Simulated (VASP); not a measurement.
# ZnSe (P1) in VASP: notebook

ZnSe is run at these levels: LDA+U; tasks: single point.

Program: VASP 6.6.1. These are calculated values, not measurements. Logs are shortened: lines on timing, memory, paths and dates and some standing lists are left out, and cuts for length are marked.

## 1. The cell of the first run

The typed cell holds 2 atoms: a = 4.001 Å, b = 4.001 Å, c = 4.001 Å, α = 60.00°, β = 60.00°, γ = 60.00°.

## 2. Single point, LDA+U

INCAR

```
  PREC = Accurate
  ENCUT = 500
  EDIFF = 1E-6
  ISMEAR = 0
  SIGMA = 0.01
  LREAL = False
  LASPH = True
  NELM = 200
  ALGO = Normal
  ISIF = 2
  LWAVE = False
  LCHARG = False
  LDAU = True
  LDAUTYPE = 2
  LDAUL = 2 -1
  LDAUU = 3.5 0
  LDAUJ = 0 0
  LDAUPRINT = 1
  NBANDS = 16
  GGA_COMPAT = False
```

KPOINTS

```
regular mesh
0
Gamma
  4 4 4
```

POSCAR

```
ZnSe
1.0
    0.0000000000      2.8290691064      2.8290691064
    2.8290691064      0.0000000000      2.8290691064
    2.8290691064      2.8290691064      0.0000000000
Zn Se
1 1
Direct
    0.0010100000      0.9968600000      0.0013900000
    0.2535100000      0.2503900000      0.2485500000
```

Potentials or basis: VASP PAW LDA potentials, release 64 (Zn, Se).

Launch:

```
$ cat potpaw_LDA.64/Zn/POTCAR potpaw_LDA.64/Se/POTCAR > POTCAR
$ mpirun -np 1 vasp_std > vasp.out
```

OUTCAR:

```text
PREC = Accurate
   ENCUT = 500
   EDIFF = 1E-6
   ISMEAR = 0
   LREAL = False
   LASPH = True
   NELM = 200
   ISIF = 2

 ion  position               nearest neighbor table
   1  0.001  0.997  0.001-   2 2.44   2 2.44   2 2.46   2 2.46
   2  0.254  0.250  0.249-   1 2.44   1 2.44   1 2.46   1 2.46

  LATTYP: Found a face centered cubic cell.
 ALAT       =     5.6581382128

  Lattice vectors:

 A1 = (   0.0000000000,   2.8290691064,   2.8290691064)
 A2 = (   2.8290691064,   0.0000000000,   2.8290691064)
 A3 = (   2.8290691064,   2.8290691064,   0.0000000000)

Analysis of symmetry for initial positions (statically):
=====================================================================
 Subroutine PRICEL returns:
 Original cell was already a primitive cell.

 Routine SETGRP: Setting up the symmetry group for a
 face centered cubic supercell.

 Subroutine GETGRP returns: Found  1 space group operations
 (whereof  1 operations were pure point group operations)
 out of a pool of 48 trial point group operations.

The static configuration has the point symmetry C_1 .

Analysis of symmetry for dynamics (positions and initial velocities):
=====================================================================
 Subroutine PRICEL returns:
 Original cell was already a primitive cell.

 Routine SETGRP: Setting up the symmetry group for a
 face centered cubic supercell.

 Subroutine GETGRP returns: Found  1 space group operations
 (whereof  1 operations were pure point group operations)
 out of a pool of 48 trial point group operations.

The dynamic configuration has the point symmetry C_1 .

 Subroutine INISYM returns: Found  1 space group operations
 (whereof  1 operations are pure point group operations),
 and found     1 'primitive' translations

----------------------------------------------------------------------------------------

                                     Primitive cell

  volume of cell :      45.2857

  direct lattice vectors                    reciprocal lattice vectors
     0.000000000  2.829069106  2.829069106    -0.176736581  0.176736581  0.176736581
     2.829069106  0.000000000  2.829069106     0.176736581 -0.176736581  0.176736581
     2.829069106  2.829069106  0.000000000     0.176736581  0.176736581 -0.176736581

  length of vectors
     4.000907899  4.000907899  4.000907899     0.306116737  0.306116737  0.306116737

  position of ions in fractional coordinates (direct lattice)
     0.001010000  0.996860000  0.001390000
     0.253510000  0.250390000  0.248550000

  ion indices of the primitive-cell ions
   primitive index   ion index
                 1           1
                 2           2

----------------------------------------------------------------------------------------

 KPOINTS: regular mesh

Automatic generation of k-mesh.
 Grid dimensions read from file:
 generate k-points for:    4    4    4

 Generating k-lattice:

  Cartesian coordinates                     Fractional coordinates (reciprocal lattice)
    -0.044184145  0.044184145  0.044184145     0.250000000  0.000000000  0.000000000
     0.044184145 -0.044184145  0.044184145     0.000000000  0.250000000  0.000000000
     0.044184145  0.044184145 -0.044184145     0.000000000  0.000000000  0.250000000

  Length of vectors
     0.076529184  0.076529184  0.076529184

  Shift w.r.t. Gamma in fractional coordinates (k-lattice)
     0.000000000  0.000000000  0.000000000

 Subroutine IBZKPT returns following result:
 ===========================================

 Found     36 irreducible k-points:

 Following reciprocal coordinates:
            Coordinates               Weight
  0.000000  0.000000  0.000000      1.000000
  0.250000  0.000000  0.000000      2.000000
  0.000000  0.250000  0.000000      2.000000
  0.000000  0.000000  0.250000      2.000000
  0.250000  0.250000  0.250000      2.000000
  0.500000  0.000000  0.000000      1.000000
[... 16 lines left out ...]
  0.250000  0.500000  0.500000      2.000000
  0.500000  0.000000  0.250000      2.000000
 [... further k-points ...]
   k-points           NKPTS =     36   k-points in BZ     NKDIM =     36   number of bands    NBANDS=     16
   number of dos      NEDOS =    301   number of ions     NIONS =      2
   total plane-waves  NPLWV =  27000
   dimension x,y,z NGX =    30 NGY =   30 NGZ =   30
   dimension x,y,z NGXF=    60 NGYF=   60 NGZF=   60
   ions per type =               1   1
   NGX,Y,Z   is equivalent  to a cutoff of  12.47, 12.47, 12.47 a.u.
   NGXF,Y,Z  is equivalent  to a cutoff of  24.93, 24.93, 24.93 a.u.
 SYSTEM =  unknown system
   PREC   = accura    normal or accurate (medium, high low for compatibility)
   ISTART =      0    job   : 0-new  1-cont  2-samecut
   ICHARG =      2    charge: 1-file 2-atom 10-const
   ISPIN  =      1    spin polarized calculation?
   LNONCOLLINEAR =      F non collinear calculations
   LSORBIT =      F    spin-orbit coupling
   LASPH  =      T    aspherical Exc in radial PAW
   ENCUT  =  500.0 eV  36.75 Ry    6.06 a.u.   7.29  7.29  7.29*2*pi/ulx,y,z
   NELM   =    200;   NELMIN=  2; NELMDL= -5     # of ELM steps
   EDIFF  = 0.1E-05   stopping-criterion for ELM
   LREAL  =      F    real-space projection
   EDIFFG = 0.1E-04   stopping-criterion for IOM
   NSW    =      0    number of steps for IOM
   IBRION =     -1    ionic relax: 0-MD 1-quasi-New 2-CG
   NFREE  =      0    steps in history (QN), initial steepest desc. (CG)
   ISIF   =      2    stress and relaxation
   ISYM   =      2    0-nonsym 1-usesym 2-fastsym
   POTIM  = 0.5000    time-step for ionic-motion
   TEBEG  =    0.0;   TEEND  =   0.0 temperature during run
   PSTRESS=    0.0 pullay stress
   NELECT =      18.0000    total number of electrons
   NUPDOWN=      -1.0000    fix difference up-down
   EMIN   =  10.00;   EMAX   =-10.00  energy-range for DOS
   EFERMI =   0.00;   METHOD = LEGACY
   ISMEAR =     0;   SIGMA  =   0.01  broadening in eV -4-tet -1-fermi 0-gaus
   EFERMI_NEDOS =   21; number of points for ismear=-14 and -15
   IALGO  =     38    algorithm
   IMIX   =      4    mixing-type and parameters
     AMIX     =   0.40;   BMIX     =  1.00
     AMIX_MAG =   1.60;   BMIX_MAG =  1.00
  volume/ion in A,a.u.               =      22.64       152.80
  Fermi-wavevector in a.u.,A,eV,Ry     =   1.203683  2.274631 19.712837  1.448853
  Thomas-Fermi vector in A             =   2.339429
   LORBIT       =      0    0 simple, 1 ext, 2 COOP (PROOUT), +10 PAW based schemes
 LDA+U is selected, type is set to LDAUTYPE =  2
   angular momentum for each species LDAUL =     2   -1
   U (eV)           for each species LDAUU =   3.5  0.0
   J (eV)           for each species LDAUJ =   0.0  0.0
   GGA     = CA    functional components
   LHFCALC =     F    Hartree Fock is set to
   AEXX    =    0.0000 exact exchange contribution
   IVDW    =     0    specifies the selected vdW correction
   LEPSILON=     F    determine dielectric tensor
   LRPA    =     F    only Hartree local field effects (RPA)
 non-spin polarized calculation
 Gauss-broadening in eV      SIGMA  =   0.01
  energy-cutoff  :      500.00
  volume of cell :       45.29
 maximum number of plane-waves:      1174
 NGX is ok and might be reduce to    30
   NGX = 15   NGY = 15   NGZ = 15

atom =   1  type =  1  l = 2

 onsite density matrix

spin component  1

  0.9907  0.0000  0.0002 -0.0000 -0.0000
  0.0000  0.9907 -0.0000 -0.0001  0.0000
  0.0002 -0.0000  0.9803  0.0000 -0.0000
 -0.0000 -0.0001  0.0000  0.9907  0.0000
 -0.0000  0.0000 -0.0000  0.0000  0.9803

spin component  2

  0.9907  0.0000  0.0002 -0.0000 -0.0000
  0.0000  0.9907 -0.0000 -0.0001  0.0000
  0.0002 -0.0000  0.9803  0.0000 -0.0000
 -0.0000 -0.0001  0.0000  0.9907  0.0000
 -0.0000  0.0000 -0.0000  0.0000  0.9803

 occupancies and eigenvectors

  o =  0.9803  v = -0.0179  0.0010  0.9998 -0.0005 -0.0025  0.0000  0.0000  0.0000  0.0000  0.0000      0.0000  0.0000  0.0000  0.0000  0.0000  0.0000  0.0000  0.0000  0.0000  0.0000
  o =  0.9803  v =  0.0000  0.0000  0.0000  0.0000  0.0000 -0.0179  0.0010  0.9998 -0.0005 -0.0025      0.0000  0.0000  0.0000  0.0000  0.0000  0.0000  0.0000  0.0000  0.0000  0.0000
  o =  0.9803  v = -0.0000 -0.0018  0.0025 -0.0009  1.0000  0.0000  0.0000  0.0000  0.0000  0.0000      0.0000  0.0000  0.0000  0.0000  0.0000  0.0000  0.0000  0.0000  0.0000  0.0000
  o =  0.9803  v =  0.0000  0.0000  0.0000  0.0000  0.0000 -0.0000 -0.0018  0.0025 -0.0009  1.0000      0.0000  0.0000  0.0000  0.0000  0.0000  0.0000  0.0000  0.0000  0.0000  0.0000
  o =  0.9906  v =  0.0386  0.7048  0.0003  0.7083  0.0019  0.0000  0.0000  0.0000  0.0000  0.0000      0.0000  0.0000  0.0000  0.0000  0.0000  0.0000  0.0000  0.0000  0.0000  0.0000
  o =  0.9906  v =  0.0000  0.0000  0.0000  0.0000  0.0000  0.0386  0.7048  0.0003  0.7083  0.0019      0.0000  0.0000  0.0000  0.0000  0.0000  0.0000  0.0000  0.0000  0.0000  0.0000
  o =  0.9907  v =  0.0000  0.0000  0.0000  0.0000  0.0000 -0.9910  0.1170 -0.0179 -0.0624  0.0002      0.0000  0.0000  0.0000  0.0000  0.0000  0.0000  0.0000  0.0000  0.0000  0.0000
  o =  0.9907  v = -0.9910  0.1170 -0.0179 -0.0624  0.0002  0.0000  0.0000  0.0000  0.0000  0.0000      0.0000  0.0000  0.0000  0.0000  0.0000  0.0000  0.0000  0.0000  0.0000  0.0000
  o =  0.9908  v =  0.0000  0.0000  0.0000  0.0000  0.0000  0.1268  0.6997  0.0012 -0.7031  0.0006      0.0000  0.0000  0.0000  0.0000  0.0000  0.0000  0.0000  0.0000  0.0000  0.0000
  o =  0.9908  v =  0.1268  0.6997  0.0012 -0.7031  0.0006  0.0000  0.0000  0.0000  0.0000  0.0000      0.0000  0.0000  0.0000  0.0000  0.0000  0.0000  0.0000  0.0000  0.0000  0.0000

 number of electron      18.0000006 magnetization

 Free energy of the ion-electron system (eV)
  ---------------------------------------------------
  ext. energy  EPLUGINS =         0.00000000
  ---------------------------------------------------
  free energy    TOTEN  =        -6.99482334 eV

  energy without entropy =       -6.99482334  energy(sigma->0) =       -6.99482334

 E-fermi :   1.5547     XC(G=0):  -9.7001

 val. band max:        1.4528166672   @ k =   0.0000   0.0000   0.0000
 cond. band min:       2.6862854453   @ k =   0.0000   0.0000   0.0000
 fundamental gap:      1.2334687781
 Fermi energy:         1.5547166796

 k-point     1 :       0.0000    0.0000    0.0000
  band No.  band energies     occupation
      1     -11.7243      2.00000
      2      -6.5176      2.00000
      3      -6.5096      2.00000
      4      -6.5019      2.00000
      5      -6.1930      2.00000
      6      -6.1929      2.00000
[... 8 lines left out ...]
     15      12.7800      0.00000
     16      12.7800      0.00000

 k-point     2 :       0.2500    0.0000    0.0000
  band No.  band energies     occupation
      1     -11.3738      2.00000
      2      -6.4688      2.00000
      3      -6.4601      2.00000
      4      -6.3970      2.00000
      5      -6.1946      2.00000
      6      -6.1940      2.00000
[... 8 lines left out ...]
     15      11.7508      0.00000
     16      11.9949      0.00000

 k-point     3 :       0.0000    0.2500    0.0000
  band No.  band energies     occupation
      1     -11.3733      2.00000
      2      -6.4668      2.00000
      3      -6.4595      2.00000
      4      -6.3989      2.00000
      5      -6.1947      2.00000
      6      -6.1942      2.00000
[... 8 lines left out ...]
     15      11.7448      0.00000
     16      11.9966      0.00000

 k-point     4 :       0.0000    0.0000    0.2500
  band No.  band energies     occupation
      1     -11.3762      2.00000
      2      -6.4748      2.00000
      3      -6.4671      2.00000
      4      -6.3879      2.00000
      5      -6.1940      2.00000
      6      -6.1932      2.00000
[... 8 lines left out ...]
     15      11.7725      0.00000
     16      11.9860      0.00000
[... 324 lines left out ...]
 k-point    22 :      -0.2500    0.2500   -0.2500
  band No.  band energies     occupation
      1     -10.8564      2.00000
      2      -6.4027      2.00000
      3      -6.3700      2.00000
      4      -6.2623      2.00000
      5      -6.1733      2.00000
      6      -6.0022      2.00000
[... 8 lines left out ...]
     15      14.6902      0.00000
     16      15.4907      0.00000

 k-point    23 :       0.2500    0.5000    0.5000
  band No.  band energies     occupation
      1     -10.8601      2.00000
      2      -6.4098      2.00000
      3      -6.3752      2.00000
      4      -6.2629      2.00000
      5      -6.1721      2.00000
      6      -5.9987      2.00000
[... 8 lines left out ...]
     15      14.7218      0.00000
     16      15.4671      0.00000

 k-point    24 :       0.5000    0.0000    0.2500
  band No.  band energies     occupation
      1     -10.8570      2.00000
      2      -6.4036      2.00000
      3      -6.3713      2.00000
      4      -6.2620      2.00000
      5      -6.1732      2.00000
      6      -6.0017      2.00000
[... 8 lines left out ...]
     15      14.6923      0.00000
     16      15.4867      0.00000

 [... further k-points ...]

------------------------ aborting loop because EDIFF is reached ----------------------------------------

  FORCE on cell =-STRESS in cart. coord.  units (eV):
  Direction    XX          YY          ZZ          XY          YZ          ZX
  --------------------------------------------------------------------------------------
  -------------------------------------------------------------------------------------
  Total       -0.9215708     -0.9215875     -0.9232640     -0.0713442     -0.0082457      0.0044750
  in kB      -32.6045821    -32.6051717    -32.6644871     -2.5241120     -0.2917285      0.1583221
  external PRESSURE =     -32.6247470 kB  Pullay stress =       0.0000000 kB

 VOLUME and BASIS-vectors are now :
 -----------------------------------------------------------------------------
  energy-cutoff  :      500.00
  volume of cell :       45.29
      direct lattice vectors                 reciprocal lattice vectors
     0.000000000  2.829069106  2.829069106    -0.176736581  0.176736581  0.176736581
     2.829069106  0.000000000  2.829069106     0.176736581 -0.176736581  0.176736581
     2.829069106  2.829069106  0.000000000     0.176736581  0.176736581 -0.176736581

 POSITION                                       TOTAL-FORCE (eV/Angst)
 -----------------------------------------------------------------------------------
      2.82412      0.00679      2.82304         0.010674     -0.005879      0.089268
      1.41154      1.42036      1.42557        -0.010674      0.005879     -0.089268
 -----------------------------------------------------------------------------------
    total drift:                                0.000381     -0.000495      0.000378

  FREE ENERGIE OF THE ION-ELECTRON SYSTEM (eV)
  ---------------------------------------------------
  free  energy   TOTEN  =        -6.9948233385 eV

  energy  without entropy=       -6.9948233385  energy(sigma->0) =       -6.99482334
```

Run time: 16 s. Hardware: 1 thread of Intel Xeon (Emerald Rapids), shared host; peak memory 0.16 GiB.

What came out:

```
Free energy            : -6.9948 eV
Pressure               : -3.3 GPa
Largest force          : 0.090 eV/Å
Band gap on the k mesh : 1.23 eV
```

Forces on the atoms (eV/Å):
```
Zn   0.011 -0.006  0.089
Se  -0.011  0.006 -0.089
```

Eigenvalues of the final occupation matrices:
```tsv
site	spin	trace	eigenvalues
site 1 d	1	4.93	0.98 0.98 0.99 0.99 0.99
site 1 d	2	4.93	0.98 0.98 0.99 0.99 0.99
```

Caveat: the k points lie up to 0.48 Å⁻¹ apart.

[end of part 1 of 2]
